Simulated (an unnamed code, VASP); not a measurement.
**One calculation of Hg, two programs**

```
Hg
1.0
     0.00000    3.33034    3.33034
     3.33034    0.00000    3.33034
     3.33034    3.33034    0.00000
Hg
2
Direct
  0.87500 0.87500 0.87500
  0.12500 0.12500 0.12500
```

Alike in both runs: task relaxation of cell and atoms; functional PBE; k mesh 11 × 11 × 11; occupations fermi-dirac, width 0.05 eV; non-collinear spin, spin-orbit coupling.

```csv
,VASP,unnamed code
version,VASP 6.6.1,unnamed code
potentials or method,"VASP PAW PBE potentials, release 64 (Hg)","PAW with the unnamed code's default frozen-core files, fully relativistic files with spin-orbit coupling"
plane-wave cutoff (eV),600,420
valence electrons in the cell,24,40
```

The unnamed code gave:

```
relaxed volume (Å³/atom)                                                      : 42.70
relaxed length of the cell vector where the two differ most in proportion (Å) : 4.943
```

Q: Which values does VASP return?

A: Relaxed volume (Å³/atom): 44.16; relaxed length of the cell vector where the two differ most in proportion (Å): 4.999.

VASP's potentials hold 24 valence electrons a cell and the unnamed code's 40, so a difference there can come from the potentials and not from the codes.

Noted on VASP's run: the volume moved by over 15 %.

Time and hardware:

- unnamed code: 91 s of wall time on 2 threads of an Arm Neoverse V1, started by `dft run input.yaml --threads 2 --pin off --max-ram 5120MiB --backend cpu --events-out ev --progress --plain --runs-dir out`.

Each run was timed once on a shared host, so it is rough. The unnamed code's time covers its whole relaxation, of 7 steps. The unnamed code was a development build.
